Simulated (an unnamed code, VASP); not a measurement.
**One calculation of K, two programs**

```
K
1.0
     4.10279    0.00000    0.00000
     0.00000    4.10279    0.00000
     0.00000    0.00000    4.10279
K
1
Cartesian
  0.0000 0.0000 0.0000
```

Alike in both runs: functional LDA; k mesh 8 × 8 × 8; occupations fermi-dirac, width 0.1 eV; no spin polarisation.

The unnamed code relaxed the structure, and its values are those at the end. VASP's run is a single point on that final structure, the one shown.

|  | VASP | unnamed code |
| --- | --- | --- |
| version | VASP 6.6.1 | unnamed code |
| potentials or method | VASP PAW LDA potentials, release 64 (K_sv), cutoff 520 eV | plane waves (420 eV) with PAW, scalar-relativistic |
| valence electrons in the cell | 9 | 9 |

```csv
,VASP,unnamed code,unnamed code less VASP
pressure (GPa),0.0,0.0,+0.01
```

LDA's correlation is that of Perdew and Zunger in VASP and of Perdew and Wang (1992) in the unnamed code.
